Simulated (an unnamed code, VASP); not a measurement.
# AlCu3 in VASP and in the unnamed code

```
Al Cu
1.0
     3.64182    0.00000    0.00000
     0.00000    3.64182    0.00000
     0.00000    0.00000    3.64182
Al Cu
1 3
Direct
  0.00000 0.00000 0.00000
  0.50000 0.50000 0.00000
  0.50000 0.00000 0.52471
  0.00000 0.50000 0.47529
```

Change from the starting cell: mode 4 (166.3 1/cm) frozen in, largest displacement +0.090 Å.

Alike in both runs: task single point; functional r2SCAN; k mesh 14 × 14 × 14; occupations gaussian, width 0.15 eV; no spin polarisation.

```csv
,VASP,unnamed code
version,VASP 6.6.1,unnamed code
potentials or method,"VASP PAW PBE potentials, release 64 (Al, Cu)","scalar-relativistic, plane waves, PAW"
plane-wave cutoff (eV),520,500
valence electrons in the cell,36,60
```

|  | VASP | unnamed code | unnamed code less VASP |
| --- | --- | --- | --- |
| gap on the k mesh at the Fermi level (eV) | none | none | - |
| pressure (GPa) | 1.0 | 0.7 | -0.31 |
| traceless stress, the component that is largest in VASP (GPa) | -0.02 | 0.05 | +0.072 |
| rms of the force components (eV/Å) | 0.238 | 0.240 | +0.0027 |

VASP's potentials were made for PBE, not for r2SCAN. Atom by atom the forces differ by 0.003 eV/Å (rms over components). A gap of «none» marks a metal or a gap that the smearing closes. The functional is the same, so the differences come from potentials, cutoffs and numerics. VASP's potentials hold 36 valence electrons a cell and the unnamed code's 60, so a difference there can come from the potentials and not from the codes.

Time and hardware:

- unnamed code: 32 s of wall time on 2 threads of a virtual AMD Turin (Zen 5), started by `dft run input.yaml --threads 2 --pin off --max-ram 5120MiB --backend cpu --events-out ev --progress --plain --runs-dir out`.

Each run was timed once on a host shared with other jobs, which can slow it. A time includes anything else that the run computed. The unnamed code was a development build. These times show the scale of the cost.
